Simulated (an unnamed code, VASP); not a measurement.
**Two plane-wave programs on K2S**

POSCAR

```
K2S
1.0
    0.0000000000      3.6954997636      3.6954997636
    3.6954997636      0.0000000000      3.6954997636
    3.6954997636      3.6954997636      0.0000000000
K S
2 1
Direct
    0.2500000000      0.2500000000      0.2500000000
    0.7500000000      0.7500000000      0.7500000000
    0.0000000000      0.0000000000      0.0000000000
```

INCAR.step1

```
PREC = Accurate
ENCUT = 400
EDIFF = 1E-5
ISMEAR = 0
SIGMA = 0.05
LREAL = F
LASPH = T
NELM = 120
ALGO = Normal
ISIF = 2
LWAVE = T
LCHARG = F
NBANDS = 19
GGA = PE
GGA_COMPAT = F
```

File INCAR.step2:

```
PREC = Accurate
ENCUT = 400
EDIFF = 1E-6
ISMEAR = 0
SIGMA = 0.05
LREAL = F
LASPH = T
NELM = 120
ALGO = Normal
ISIF = 2
LWAVE = F
LCHARG = F
GGA = PE
LHFCALC = T
AEXX = 0.4
HFSCREEN = 0.20787
PRECFOCK = Normal
NBANDS = 19
ISTART = 1
GGA_COMPAT = F
```

File KPOINTS:

```
Automatic mesh
0
Gamma
  4 4 4
```

Input for the unnamed code:

```yaml
crystal:
  lattice:
    - [0.0, 3.6954997636, 3.6954997636]
    - [3.6954997636, 0.0, 3.6954997636]
    - [3.6954997636, 3.6954997636, 0.0]
  atoms:
    - { symbol: K, position: [0.25, 0.25, 0.25] }
    - { symbol: K, position: [0.75, 0.75, 0.75] }
    - { symbol: S, position: [0.0, 0.0, 0.0] }
basis:
  ecutwfc: 420
  ecutrho_ratio: 4
kpoints:
  mp_grid: { grid: [4, 4, 4] }
hamiltonian:
  xc: { preset: hse06, exx: { coeff: 0.4, omega: 0.20787 } }
scf:
  occupations: { method: gaussian, width: 0.05 }
  n_extra_bands: 10
output:
  forces: true
  stress: true
  eigenvalues: true
  populations: true
  dos: { projected: true, de: 0.02 }
```

Alike in both runs: task single point; functional PBE-based screened hybrid with a share of 0.4 of exact exchange and HFSCREEN = 0.20787; k mesh 4 × 4 × 4; occupations gaussian, width 0.05 eV; no spin polarisation.

|  | VASP | unnamed code |
| --- | --- | --- |
| version | VASP 6.6.1 | unnamed code |
| potentials or method | VASP PAW PBE potentials, release 64 (K_sv, S) | scalar-relativistic, plane waves, PAW |
| plane-wave cutoff (eV) | 400 | 420 |
| valence electrons in the cell | 24 | 24 |

```csv
,VASP,unnamed code,unnamed code less VASP
gap on the k mesh at the Fermi level (eV),3.91,3.91,+0.002
least direct gap on the mesh (eV),4.09,4.10,+0.008
pressure (GPa),0.1,0.1,-0.06
```

VASP's potentials were made for PBE, not for PBE-based screened hybrid. With one functional, cell and mesh, what is left measures potentials, basis and numerics. The unnamed code's warnings: stress exchange threshold loose, stress scf threshold loose.

Time and hardware:

- unnamed code: 7.8 s of wall time on 4 threads of an Arm Neoverse V2, started by `dft run input.yaml --threads 4 --pin off --max-ram 8192MiB --backend cpu --events-out ev --progress --plain --runs-dir out`.

Each time is that of a single run on a shared host, so it is rough. A run may also have computed things that aren't shown. The unnamed code was a development build. These times show the scale of the cost.
